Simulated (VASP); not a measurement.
# Si13Ge3 (Cm) in VASP: further runs

Si13Ge3 is run at these levels: PBEsol; tasks: single point.

Program: VASP 6.6.1. These are calculated values, not measurements. Logs are shortened: lines on timing, memory, paths and dates and some standing lists are left out, and cuts for length are marked.

## Step 1: The cell of the first run

It takes space group Cm (No. 8, monoclinic). Conventional cell: a = 13.403 Å, b = 7.741 Å, c = 7.739 Å, α = 90.00°, β = 125.26°, γ = 90.00°. Within 3.1 Å of Ge (site symmetry m) lie 3 Si at 2.38 to 2.39 Å and 1 Ge at 2.43 Å. Ge (site symmetry m) has 4 Si at 2.39 to 2.40 Å within 3.2 Å. Ge (site symmetry m) has 3 Si at 2.39 Å and 1 Ge at 2.43 Å within 3.2 Å. Si (site symmetry 1) has 3 Si at 2.34 to 2.36 Å and 1 Ge at 2.39 Å within 3.1 Å. Si (site symmetry 1) has 4 Si at 2.35 to 2.37 Å within 3.1 Å. Within 3.1 Å of Si (site symmetry m) lie 3 Si at 2.35 to 2.36 Å and 1 Ge at 2.39 Å. Within 3.1 Å of Si (site symmetry m) lie 4 Si at 2.36 to 2.37 Å. Within 3.1 Å of Si (site symmetry 1) lie 2 Si at 2.34 to 2.35 Å and 2 Ge at 2.38 to 2.39 Å.

## Step 2: Single point, PBEsol

Contents of INCAR:

```
SYSTEM = Si13Ge3
ALGO     = Normal         ! electronic algorithm
EDIFF    = 1E-7           ! SCF threshold, eV
ENCUT    = 520            ! plane-wave cutoff, eV
GGA      = PS             ! functional
ISIF     = 2              ! what is computed and relaxed
ISMEAR   = 0              ! smearing method
LASPH    = .TRUE.         ! aspherical terms in the spheres
LCHARG   = .FALSE.        ! write CHGCAR
LREAL    = Auto         
LWAVE    = .FALSE.        ! write WAVECAR
NBANDS   = 61             ! bands
NELM     = 100            ! most SCF steps
PREC     = Accurate       ! precision mode
SIGMA    = 0.02           ! smearing width, eV
```

Contents of KPOINTS:

```
k-points
0
G
  6 6 6
  0 0 0
```

Contents of POSCAR:

```
Si13Ge3
1.0
    0.0004347640      5.4732263997      5.4727239307
    5.4724914116      0.0011697521      5.4719889426
    5.4736611638      5.4736611638      0.0000000000
Ge Si
3 13
Direct
    0.3765194879      0.3705402310      0.3764701405
    0.3751399721      0.3749463967      0.8749568156
    0.2483991893      0.7544915350      0.2485546378
    0.3764017018      0.8763160937      0.3764091830
    0.3764017018      0.8763160937      0.8708730215
    0.8749153379      0.3749220028      0.3751999019
    0.8749153379      0.3749220028      0.8749627575
    0.8708662450      0.8763458198      0.3763939676
    0.8749383636      0.8751735604      0.8749440380
    0.2472429753      0.2473152986      0.2526559421
    0.2472429753      0.2473152986      0.7527857840
    0.2484713815      0.7541231739      0.7487027223
    0.7542047042      0.2484811834      0.2486570562
    0.7540972861      0.2485064252      0.7486981444
    0.7501216701      0.7501424422      0.2498763469
    0.7501216701      0.7501424422      0.7498595407
```

Potentials or basis: VASP PAW PBE potentials, release 64 (Ge_d, Si).

On the command line:

```
$ cat potpaw_PBE.64/Ge_d/POTCAR potpaw_PBE.64/Si/POTCAR > POTCAR
$ mpirun -np 1 vasp_std > vasp.out
```

OUTCAR:

```text
SYSTEM = Si13Ge3
   EDIFF = 1E-7
   ENCUT = 520
   GGA = PS
   ISIF = 2
   ISMEAR = 0
   LASPH = .TRUE.
   LREAL = Auto
   NELM = 100
   PREC = Accurate

 ion  position               nearest neighbor table
   1  0.377  0.371  0.376-  10 2.38  11 2.38  13 2.39   3 2.43
   2  0.375  0.375  0.875-  11 2.39  10 2.39  14 2.39  12 2.40
   3  0.248  0.754  0.249-   8 2.39   5 2.39   4 2.39   1 2.43
   4  0.376  0.876  0.376-  10 2.34  12 2.35  15 2.36   3 2.39
   5  0.376  0.876  0.871-  11 2.34  12 2.35  16 2.36   3 2.39
   6  0.875  0.375  0.375-  10 2.35  14 2.36  13 2.36  15 2.37
[... 8 lines left out ...]
  15  0.750  0.750  0.250-   8 2.36   4 2.36   9 2.37   6 2.37
  16  0.750  0.750  0.750-   8 2.36   5 2.36   9 2.37   7 2.37

  LATTYP: Found a base centered monoclinic cell.
 ALAT       =    13.4030359753
 B/A-ratio  =     0.5775501810
 C/A-ratio  =     0.5773808840
 COS(beta)  =    -0.5772257761

  Lattice vectors:

 A1 = (  -0.0011697522,  -5.4724914117,   5.4719889426)
 A2 = (   5.4724914116,   0.0011697521,   5.4719889426)
 A3 = (  -5.4720566476,   5.4720566476,   0.0007349881)

Analysis of symmetry for initial positions (statically):
=====================================================================
 Subroutine PRICEL returns:
 Original cell was already a primitive cell.

 Routine SETGRP: Setting up the symmetry group for a
 base centered monoclinic supercell.

 Subroutine GETGRP returns: Found  2 space group operations
 (whereof  1 operations were pure point group operations)
 out of a pool of  4 trial point group operations.

The static configuration has the point symmetry C_1 .
 The point group associated with its full space group is C_1h.

Analysis of symmetry for dynamics (positions and initial velocities):
=====================================================================
 Subroutine PRICEL returns:
 Original cell was already a primitive cell.

 Routine SETGRP: Setting up the symmetry group for a
 base centered monoclinic supercell.

 Subroutine GETGRP returns: Found  2 space group operations
 (whereof  1 operations were pure point group operations)
 out of a pool of  4 trial point group operations.

The dynamic configuration has the point symmetry C_1 .
 The point group associated with its full space group is C_1h.

 Subroutine INISYM returns: Found  2 space group operations
 (whereof  1 operations are pure point group operations),
 and found     1 'primitive' translations

----------------------------------------------------------------------------------------

                                     Primitive cell

  volume of cell :     327.8181

[... 125 lines left out ...]
   TEBEG  =    0.0;   TEEND  =   0.0 temperature during run
   PSTRESS=    0.0 pullay stress
   NELECT =      94.0000    total number of electrons
   NUPDOWN=      -1.0000    fix difference up-down
   EMIN   =  10.00;   EMAX   =-10.00  energy-range for DOS
   EFERMI =   0.00;   METHOD = LEGACY
   ISMEAR =     0;   SIGMA  =   0.02  broadening in eV -4-tet -1-fermi 0-gaus
   EFERMI_NEDOS =   21; number of points for ismear=-14 and -15
   IALGO  =     38    algorithm
   IMIX   =      4    mixing-type and parameters
     AMIX     =   0.40;   BMIX     =  1.00
     AMIX_MAG =   1.60;   BMIX_MAG =  1.00
  volume/ion in A,a.u.               =      20.49       138.26
  Fermi-wavevector in a.u.,A,eV,Ry     =   1.079543  2.040040 15.856399  1.165412
  Thomas-Fermi vector in A             =   2.215510
   LORBIT       =      0    0 simple, 1 ext, 2 COOP (PROOUT), +10 PAW based schemes
   GGA     = PS    functional components
   LHFCALC =     F    Hartree Fock is set to
   AEXX    =    0.0000 exact exchange contribution
   IVDW    =     0    specifies the selected vdW correction
   LEPSILON=     F    determine dielectric tensor
   LRPA    =     F    only Hartree local field effects (RPA)
 non-spin polarized calculation
 Gauss-broadening in eV      SIGMA  =   0.02
  energy-cutoff  :      520.00
  volume of cell :      327.82
 maximum number of plane-waves:      8904
 NGX is ok and might be reduce to    60
   NGX = 29   NGY = 29   NGZ = 29

 number of electron      93.9999990 magnetization

 Free energy of the ion-electron system (eV)
  ---------------------------------------------------
  ext. energy  EPLUGINS =         0.00000000
  ---------------------------------------------------
  free energy    TOTEN  =       -89.41980220 eV

  energy without entropy =      -89.41980220  energy(sigma->0) =      -89.41980220

 E-fermi :   5.7164     XC(G=0):  -9.6807

 val. band max:        5.6188623945   @ k =   0.0000   0.0000   0.0000
 cond. band min:       5.9922582512   @ k =   0.0000   0.0000   0.0000
 fundamental gap:      0.3733958567
 Fermi energy:         5.7163591996

 k-point     1 :       0.0000    0.0000    0.0000
  band No.  band energies     occupation
      1     -18.6702      2.00000
      2     -18.5786      2.00000
      3     -18.5782      2.00000
      4     -18.5483      2.00000
      5     -18.5477      2.00000
      6     -18.5476      2.00000
[... 1477 lines left out ...]
     58       9.0014      0.00000
     59       9.3419      0.00000

 [... further k-points ...]

 [bands above 59 left out]

------------------------ aborting loop because EDIFF is reached ----------------------------------------

  FORCE on cell =-STRESS in cart. coord.  units (eV):
  Direction    XX          YY          ZZ          XY          YZ          ZX
  --------------------------------------------------------------------------------------
  -------------------------------------------------------------------------------------
  Total        0.1305685      0.1305685      0.1231771     -0.0093619     -0.0037380      0.0037380
  in kB        0.6381404      0.6381404      0.6020153     -0.0457551     -0.0182690      0.0182689
  external PRESSURE =       0.6260987 kB  Pullay stress =       0.0000000 kB

 VOLUME and BASIS-vectors are now :
 -----------------------------------------------------------------------------
  energy-cutoff  :      520.00
  volume of cell :      327.82
      direct lattice vectors                 reciprocal lattice vectors
     0.000434764  5.473226400  5.472723931    -0.091367188  0.091367188  0.091356046
     5.472491412  0.001169752  5.471988943     0.091379460 -0.091379460  0.091380591
     5.473661164  5.473661164  0.000000000     0.091340402  0.091352675 -0.091368318

 POSITION                                       TOTAL-FORCE (eV/Angst)
 -----------------------------------------------------------------------------------
      4.08861      4.12188      4.08818         0.000637     -0.000637      0.000991
      6.84127      6.84288      4.10474         0.000261     -0.000261      0.000294
      5.48956      2.72093      5.48799        -0.000695      0.000695     -0.000161
      6.85613      4.12149      6.85513        -0.007097     -0.004193     -0.006219
      9.56266      6.82802      6.85513         0.004193      0.007097     -0.006219
      4.10585      6.84277      6.83974         0.001002     -0.000267     -0.001377
[... 8 lines left out ...]
      5.47321      5.47420      8.20998        -0.000672     -0.000157     -0.001522
      8.20995      8.21094      8.20998         0.000157      0.000672     -0.001522
 -----------------------------------------------------------------------------------
    total drift:                               -0.002232      0.002231     -0.004257

  FREE ENERGIE OF THE ION-ELECTRON SYSTEM (eV)
  ---------------------------------------------------
  free  energy   TOTEN  =       -89.4198022038 eV

  energy  without entropy=      -89.4198022038  energy(sigma->0) =      -89.41980220
```

stdout:

```text
POSCAR found type information on POSCAR GeSi
 POSCAR found :  2 types and      16 ions
 scaLAPACK will be used
 -----------------------------------------------------------------------------
|                                                                             |
|                                                                             |
|     You enforced a specific xc type in the INCAR file but a different       |
|     I HOPE YOU KNOW WHAT YOU ARE DOING!                                     |
|                                                                             |
 -----------------------------------------------------------------------------

 LDA part: xc-table for (Slater+PW92), standard interpolation
 POSCAR, INCAR and KPOINTS ok, starting setup
 FFT: planning ... GRIDC
 FFT: planning ... GRID_SOFT
 FFT: planning ... GRID
 WAVECAR not read
 entering main loop
```

Wall time 22 min (1 thread of AMD EPYC 9R45 (Zen 5), shared host); peak memory 0.97 GiB.

Results:

- Free energy: -89.4198 eV
- Pressure: 0.1 GPa
- Largest force: 0.012 eV/Å
- Band gap on the k mesh: 0.37 eV, direct

Forces in eV/Å, atoms in the order of the input:
```
Ge   0.001 -0.001  0.001
Ge   0.000  0.000  0.000
Ge  -0.001  0.001  0.000
Si  -0.007 -0.004 -0.006
Si   0.004  0.007 -0.006
Si   0.001  0.000 -0.001
Si   0.000 -0.001 -0.001
Si  -0.006  0.006  0.004
Si   0.001 -0.001  0.001
Si   0.001 -0.001  0.012
Si   0.001 -0.001  0.012
Si  -0.004  0.004 -0.005
Si   0.004 -0.004 -0.003
Si   0.005 -0.005 -0.004
Si  -0.001  0.000 -0.002
Si   0.000  0.001 -0.002
```

Caveat: the PAW data sets were made with another functional, which shifts forces and pressure a little.

(Continued in part 2 of 2.)
